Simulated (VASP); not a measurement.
Wanted: the native input for a VASP 6.6.1 run.

* Task: single point
* Functional: r2SCAN
* Potentials or basis: VASP PAW PBE potentials, release 64 (Re, Pt)
* Cutoff: 660 eV
* k mesh: 4 × 4 × 4
* Occupations: fermi-dirac, width 0.1 eV
* Spin: no spin polarisation
* Dipole correction: no
* Further INCAR settings: ALGO = Normal; EDIFF = 1e-06; NBANDS = 26

The system is RePt3.

```
CELL_PARAMETERS angstrom
4.50082 0.00000 0.00000
0.00000 4.50082 0.00000
0.00000 0.00000 4.50082
ATOMIC_POSITIONS crystal
Re 0.00000 0.00000 0.00000
Pt 0.50000 0.00000 0.00000
Pt 0.00000 0.50000 0.00000
Pt 0.00000 0.00000 0.50000
```

One way to write it, as run:

POSCAR

```
RePt3
1.0
    4.5008210000      0.0000000000      0.0000000000
    0.0000000000      4.5008210000      0.0000000000
    0.0000000000      0.0000000000      4.5008210000
Re Pt
1 3
Direct
    0.0000000000      0.0000000000      0.0000000000
    0.5000000000      0.0000000000      0.0000000000
    0.0000000000      0.5000000000      0.0000000000
    0.0000000000      0.0000000000      0.5000000000
```

INCAR.step1

```
SYSTEM = RePt3
ALGO = Normal
EDIFF = 1E-5
ENCUT = 660
GGA = PE
GGA_COMPAT = .FALSE.
ISMEAR = -1
LASPH = .TRUE.
LCHARG = .FALSE.
LREAL = .FALSE.
LWAVE = .TRUE.
NBANDS = 26
NELM = 120
PREC = Accurate
SIGMA = 0.1
```

INCAR.step2

```
SYSTEM = RePt3
ALGO = Normal
EDIFF = 1E-6
ENCUT = 660
GGA_COMPAT = .FALSE.
ISIF = 2
ISMEAR = -1
ISTART = 1
LASPH = .TRUE.
LCHARG = .FALSE.
LMIXTAU = .TRUE.
LREAL = .FALSE.
LWAVE = .FALSE.
METAGGA = R2SCAN
NBANDS = 26
NELM = 120
PREC = Accurate
SIGMA = 0.1
```

KPOINTS

```
k-points
0
G
  4 4 4
  0 0 0
```

Potentials or basis: VASP PAW PBE potentials, release 64 (Re, Pt).

Run with:

```bash
$ cat potpaw_PBE.64/Re/POTCAR potpaw_PBE.64/Pt/POTCAR > POTCAR
$ cp INCAR.step1 INCAR
$ mpirun -np 1 vasp_std > vasp.out
$ cp INCAR.step2 INCAR
$ mpirun -np 1 vasp_std > vasp.out
```

It gave:

| Item | Value |
| --- | --- |
| Pressure | 32.1 GPa |
| Band gap on the k mesh | zero (an odd number of electrons rules out a gap without spin polarisation) |

Caveat: the cell stands under pressure; the PAW data sets were made with another functional, which shifts forces and pressure a little; spin-orbit coupling is left out, which moves the levels of the heavy elements.

Run time: 2.7 min on 1 thread of Intel Xeon 8481C, on a shared host, peak memory 0.27 GiB.
